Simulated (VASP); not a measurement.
# EuAg2Sn2 (P1) in VASP: single point with PBE

Aim: the single point of EuAg2Sn2 with PBE.

Program: VASP 6.6.1. These are calculated values, not measurements. Logs are shortened: lines on timing, memory, paths and dates and some standing lists are left out, and cuts for length are marked.

## 1. The cell of the first run

The typed cell holds 5 atoms: a = 4.452 Å, b = 4.705 Å, c = 6.785 Å, α = 71.05°, β = 70.99°, γ = 91.70°.

## 2. Single point, PBE

The input, POSCAR:

```
EuAg2Sn2
1.0
   -0.0678360000      4.4510570000     -0.0207130000
    4.7048780000     -0.0678360000      0.0329760000
    2.2771070000      2.2176230000     -5.9941910000
Eu Sn Ag
1 2 2
Direct
    0.0065460000      0.0252280000      0.9975480000
    0.3970190000      0.3725840000      0.2280050000
    0.6166430000      0.6221770000      0.7571920000
    0.7633810000      0.2561330000      0.4997840000
    0.2510790000      0.7475450000      0.5121340000
```

The input, INCAR.step1:

```
PREC = Accurate
ENCUT = 520
EDIFF = 1E-6
ISMEAR = -1
SIGMA = 0.0756
LREAL = F
LASPH = T
NELM = 100
ALGO = Normal
ISIF = 2
LWAVE = F
LCHARG = T
LMAXMIX = 6
GGA = PE
NBANDS = 42
```

The input, KPOINTS.step1:

```
Automatic mesh
0
Gamma
  4 4 3
  0 0.5 0
```

The input, INCAR.step2:

```
PREC = Accurate
ENCUT = 520
EDIFF = 1E-6
ISMEAR = -5
SIGMA = 0.0756
LREAL = F
LASPH = T
NELM = 100
ALGO = Normal
ISIF = 2
LWAVE = F
LCHARG = F
LMAXMIX = 6
GGA = PE
LORBIT = 11
NEDOS = 1001
ICHARG = 11
```

The input, KPOINTS.step2:

```
regular mesh
0
Gamma
  6 6 5
```

Potentials or basis: VASP PAW PBE potentials, release 64 (Eu, Sn_d, Ag).

The run is started by

```bash
> cat potpaw_PBE.64/Eu/POTCAR potpaw_PBE.64/Sn_d/POTCAR potpaw_PBE.64/Ag/POTCAR > POTCAR
> cp INCAR.step1 INCAR
> cp KPOINTS.step1 KPOINTS
> mpirun -np 1 vasp_std > vasp.out
> cp INCAR.step2 INCAR
> cp KPOINTS.step2 KPOINTS
> mpirun -np 1 vasp_std > vasp.out
```

OUTCAR:

```text
PREC = Accurate
   ENCUT = 520
   EDIFF = 1E-6
   ISMEAR = -5
   LREAL = F
   LASPH = T
   NELM = 100
   ISIF = 2
   GGA = PE
   LORBIT = 11
   ICHARG = 11

 ion  position               nearest neighbor table
   1  0.007  0.025  0.998-   2 3.38   3 3.41   2 3.41   3 3.57   2 3.59   3 3.60   3 3.61
   2  0.397  0.373  0.228-   4 2.74   4 2.78   3 2.83   5 2.86   5 2.95   1 3.38   1 3.41   1 3.59

   3  0.617  0.622  0.757-   5 2.64   5 2.70   4 2.78   2 2.83   4 2.85   1 3.41   1 3.57   1 3.60
                             1 3.61
   4  0.763  0.256  0.500-   2 2.74   2 2.78   3 2.78   3 2.85   5 3.16   5 3.22   5 3.28   5 3.30

   5  0.251  0.748  0.512-   3 2.64   3 2.70   2 2.86   2 2.95   4 3.16   4 3.22   4 3.28   4 3.30

  LATTYP: Found a triclinic cell.
 ALAT       =     9.2483101928
 B/A-ratio  =     0.4813443743
 C/A-ratio  =     1.2976471755
 COS(alpha) =     0.0090924175
 COS(beta)  =     0.6518342584
 COS(gamma) =     0.7203644995

  Lattice vectors:

 A1 = (  -2.2092710000,  -6.6686800000,   6.0149040000)
 A2 = (   0.0678360000,  -4.4510570000,   0.0207130000)
 A3 = (   0.0828280000,  -0.0520250000,  12.0006450000)

Analysis of symmetry for initial positions (statically):
=====================================================================
 Subroutine PRICEL returns:
 Original cell was already a primitive cell.

 Routine SETGRP: Setting up the symmetry group for a
 triclinic supercell.

 Subroutine GETGRP returns: Found  1 space group operations
 (whereof  1 operations were pure point group operations)
 out of a pool of  2 trial point group operations.

The static configuration has the point symmetry C_1 .

Analysis of symmetry for dynamics (positions and initial velocities):
=====================================================================
 Subroutine PRICEL returns:
 Original cell was already a primitive cell.

 Routine SETGRP: Setting up the symmetry group for a
 triclinic supercell.

 Subroutine GETGRP returns: Found  1 space group operations
 (whereof  1 operations were pure point group operations)
 out of a pool of  2 trial point group operations.

The dynamic configuration has the point symmetry C_1 .

 Subroutine INISYM returns: Found  1 space group operations
 (whereof  1 operations are pure point group operations),
 and found     1 'primitive' translations

----------------------------------------------------------------------------------------

                                     Primitive cell

  volume of cell :     125.6207

  direct lattice vectors                    reciprocal lattice vectors
    -0.067836000  4.451057000 -0.020713000     0.002654766  0.225098423  0.084286374
     4.704878000 -0.067836000  0.032976000     0.212023550  0.003612363  0.081881136
     2.277107000  2.217623000 -5.994191000     0.001157237 -0.000757958 -0.166668982

  length of vectors
     4.451622083  4.705482561  6.784791360     0.240375832  0.227313782  0.166674723

  position of ions in fractional coordinates (direct lattice)
     0.006546000  0.025228000  0.997548000
     0.397019000  0.372584000  0.228005000
     0.616643000  0.622177000  0.757192000
     0.763381000  0.256133000  0.499784000
     0.251079000  0.747545000  0.512134000

  ion indices of the primitive-cell ions
   primitive index   ion index
                 1           1
                 2           2
                 3           3
                 4           4
                 5           5

----------------------------------------------------------------------------------------

 KPOINTS: regular mesh

Automatic generation of k-mesh.
 Grid dimensions read from file:
 generate k-points for:    6    6    5

 Generating k-lattice:

  Cartesian coordinates                     Fractional coordinates (reciprocal lattice)
     0.000442461  0.037516404  0.014047729     0.166666667 -0.000000000  0.000000000
     0.035337258  0.000602060  0.013646856     0.000000000  0.166666667 -0.000000000
     0.000231447 -0.000151592 -0.033333796     0.000000000 -0.000000000  0.200000000

  Length of vectors
     0.040062639  0.037885630  0.033334945

  Shift w.r.t. Gamma in fractional coordinates (k-lattice)
     0.000000000  0.000000000  0.000000000

 TETIRR: Found    540 inequivalent tetrahedra from     1080

 Subroutine IBZKPT returns following result:
 ===========================================

 Found     92 irreducible k-points:

 Following reciprocal coordinates:
            Coordinates               Weight
  0.000000  0.000000  0.000000      1.000000
  0.166667 -0.000000  0.000000      2.000000
  0.333333 -0.000000 -0.000000      2.000000
  0.500000 -0.000000  0.000000      1.000000
 -0.000000  0.166667 -0.000000      2.000000
  0.166667  0.166667 -0.000000      2.000000
[... 16 lines left out ...]
  0.333333 -0.000000  0.200000      2.000000
  0.500000 -0.000000  0.200000      2.000000
 [... further k-points ...]
   k-points           NKPTS =     92   k-points in BZ     NKDIM =     92   number of bands    NBANDS=     40
   number of dos      NEDOS =   1001   number of ions     NIONS =      5
   total plane-waves  NPLWV =  64800
   dimension x,y,z NGX =    36 NGY =   36 NGZ =   50
   dimension x,y,z NGXF=    72 NGYF=   72 NGZF=  100
   ions per type =               1   2   2
   NGX,Y,Z   is equivalent  to a cutoff of  13.44, 12.72, 12.25 a.u.
   NGXF,Y,Z  is equivalent  to a cutoff of  26.89, 25.44, 24.50 a.u.
 SYSTEM =  unknown system
   PREC   = accura    normal or accurate (medium, high low for compatibility)
   ISTART =      0    job   : 0-new  1-cont  2-samecut
   ICHARG =     11    charge: 1-file 2-atom 10-const
   ISPIN  =      1    spin polarized calculation?
   LNONCOLLINEAR =      F non collinear calculations
   LSORBIT =      F    spin-orbit coupling
   LASPH  =      T    aspherical Exc in radial PAW
   ENCUT  =  520.0 eV  38.22 Ry    6.18 a.u.   8.28  8.75 12.62*2*pi/ulx,y,z
   NELM   =    100;   NELMIN=  2; NELMDL=  0     # of ELM steps
   EDIFF  = 0.1E-05   stopping-criterion for ELM
   LREAL  =      F    real-space projection
   EDIFFG = 0.1E-04   stopping-criterion for IOM
   NSW    =      0    number of steps for IOM
   IBRION =     -1    ionic relax: 0-MD 1-quasi-New 2-CG
   NFREE  =      0    steps in history (QN), initial steepest desc. (CG)
   ISIF   =      2    stress and relaxation
   ISYM   =      2    0-nonsym 1-usesym 2-fastsym
   POTIM  = 0.5000    time-step for ionic-motion
   TEBEG  =    0.0;   TEEND  =   0.0 temperature during run
   PSTRESS=    0.0 pullay stress
   NELECT =      67.0000    total number of electrons
   NUPDOWN=      -1.0000    fix difference up-down
   EMIN   =  10.00;   EMAX   =-10.00  energy-range for DOS
   EFERMI =   0.00;   METHOD = LEGACY
   ISMEAR =    -5;   SIGMA  =   0.08  broadening in eV -4-tet -1-fermi 0-gaus
   EFERMI_NEDOS =   21; number of points for ismear=-14 and -15
   IALGO  =     38    algorithm
   IMIX   =      4    mixing-type and parameters
     AMIX     =   0.40;   BMIX     =  1.00
     AMIX_MAG =   1.60;   BMIX_MAG =  1.00
  volume/ion in A,a.u.               =      25.12       169.55
  Fermi-wavevector in a.u.,A,eV,Ry     =   1.327637  2.508870 23.981899  1.762620
  Thomas-Fermi vector in A             =   2.456934
   LORBIT       =     11    0 simple, 1 ext, 2 COOP (PROOUT), +10 PAW based schemes
   GGA     = PE    functional components
   LHFCALC =     F    Hartree Fock is set to
   AEXX    =    0.0000 exact exchange contribution
   IVDW    =     0    specifies the selected vdW correction
   LEPSILON=     F    determine dielectric tensor
   LRPA    =     F    only Hartree local field effects (RPA)
 non-spin polarized calculation
 Fermi weights with tetrahedron method with Bloechl corrections
  energy-cutoff  :      520.00
  volume of cell :      125.62
 maximum number of plane-waves:      3399
 NGX is ok and might be reduce to    36

 number of electron      67.0000002 magnetization

 Free energy of the ion-electron system (eV)
  ---------------------------------------------------
  ext. energy  EPLUGINS =         0.00000000
  ---------------------------------------------------
  free energy    TOTEN  =       -18.85685450 eV

  energy without entropy =      -18.85685450  energy(sigma->0) =      -18.85685450

 E-fermi :   6.4287     XC(G=0): -10.5247

 val. band max:        6.4410533170   @ k =   0.0000  -0.0000   0.4000
 cond. band min:       6.4230234662   @ k =   0.1667  -0.1667   0.2000
 fundamental gap:     -0.0180298508
 Fermi energy:         6.4286711372

 k-point     1 :       0.0000    0.0000    0.0000
  band No.  band energies     occupation
      1     -34.6781      2.00000
      2     -14.9225      2.00000
      3     -14.8183      2.00000
      4     -14.8119      2.00000
      5     -14.7345      2.00000
      6     -14.7125      2.00000
[... 32 lines left out ...]
     39       7.7905      0.00000
     40       8.8678      0.00000

 k-point     2 :       0.1667   -0.0000    0.0000
  band No.  band energies     occupation
      1     -34.6776      2.00000
      2     -14.9222      2.00000
      3     -14.8189      2.00000
      4     -14.8111      2.00000
      5     -14.7333      2.00000
      6     -14.7155      2.00000
[... 935 lines left out ...]
     39       8.5648      0.00000
     40       8.6882      0.00000

 k-point    24 :       0.5000   -0.0000    0.2000
  band No.  band energies     occupation
      1     -34.6762      2.00000
      2     -14.9212      2.00000
      3     -14.8203      2.00000
      4     -14.8079      2.00000
      5     -14.7298      2.00000
      6     -14.7254      2.00000
[... 32 lines left out ...]
     39       8.4245      0.00000
     40       8.6807      0.00000

 [... further k-points ...]

------------------------ aborting loop because EDIFF is reached ----------------------------------------

  FORCE on cell =-STRESS in cart. coord.  units (eV):
  Direction    XX          YY          ZZ          XY          YZ          ZX
  --------------------------------------------------------------------------------------
  -------------------------------------------------------------------------------------
  Total       -4.2528293      1.1598439      0.4933642      1.3250840      0.2781380      1.6985852
  in kB      -54.2409430     14.7927470      6.2924083     16.9002327      3.5473961     21.6638990
  external PRESSURE =     -11.0519292 kB  Pullay stress =       0.0000000 kB

 VOLUME and BASIS-vectors are now :
 -----------------------------------------------------------------------------
  energy-cutoff  :      520.00
  volume of cell :      125.62
      direct lattice vectors                 reciprocal lattice vectors
    -0.067836000  4.451057000 -0.020713000     0.002654766  0.225098423  0.084286374
     4.704878000 -0.067836000  0.032976000     0.212023550  0.003612363  0.081881136
     2.277107000  2.217623000 -5.994191000     0.001157237 -0.000757958 -0.166668982

 POSITION                                       TOTAL-FORCE (eV/Angst)
 -----------------------------------------------------------------------------------
      2.38977      2.23961     -5.97880        -0.278563     -0.052115      0.011088
      2.24522      2.24751     -1.36264         0.257943      0.089090      0.074872
      4.60964      4.38167     -4.53101         0.234740      0.293268     -0.695548
      2.29135      4.48881     -3.00317        -0.109466     -0.073775     -0.102112
      4.66626      2.20258     -3.05038        -0.104654     -0.256468      0.711699
 -----------------------------------------------------------------------------------
    total drift:                               -0.015566      0.001555      0.001425

  FREE ENERGIE OF THE ION-ELECTRON SYSTEM (eV)
  ---------------------------------------------------
  free  energy   TOTEN  =       -18.8568544954 eV

  energy  without entropy=      -18.8568544954  energy(sigma->0) =      -18.85685450

 total charge

# of ion       s       p       d       f       tot
--------------------------------------------------
    1        2.017   5.653   0.339   6.530  14.539
    2        1.147   1.202   9.978   0.000  12.327
    3        1.142   1.237   9.991   0.000  12.370
    4        0.423   0.329   9.127   0.000   9.879
    5        0.429   0.335   9.130   0.000   9.894
--------------------------------------------------
tot          5.157   8.756  38.565   6.530  59.009
```

Wall time 12 min (1 thread of AMD EPYC 7R13 (Zen 3), shared host); peak memory 0.57 GiB.

What came out:

```yaml
Valence_electrons_inside_the_program's_atomic_spheres: Eu 14.54; Sn 12.33, 12.37; Ag 9.88, 9.89
```

Levels at points of the mesh, in eV from the Fermi level:
```csv
k point,band 31,band 32,band 33,band 34,band 35,band 36,band 37,band 38
"(0.00, 0.00, 0.00)",-0.13,-0.08,-0.04,0.01,0.05,0.06,0.26,1.13
"(0.50, 0.00, 0.00)",-0.17,-0.07,-0.03,0.01,0.08,0.12,0.56,0.88
"(0.00, 0.50, 0.00)",-0.15,-0.08,-0.02,0.00,0.08,0.12,0.46,0.59
"(0.50, 0.50, 0.00)",-1.35,-0.12,-0.07,-0.06,0.00,0.06,0.08,0.12
```

Caveat: the k points lie up to 0.38 Å⁻¹ apart; spin-orbit coupling is left out, which moves the levels of the heavy elements; semilocal functionals describe open f shells poorly, which spoils levels, moments and volumes; tetrahedron occupations give inexact forces and stress in metals. Spin polarisation is off, so any magnetic state and its effect on volume and gap are missing.
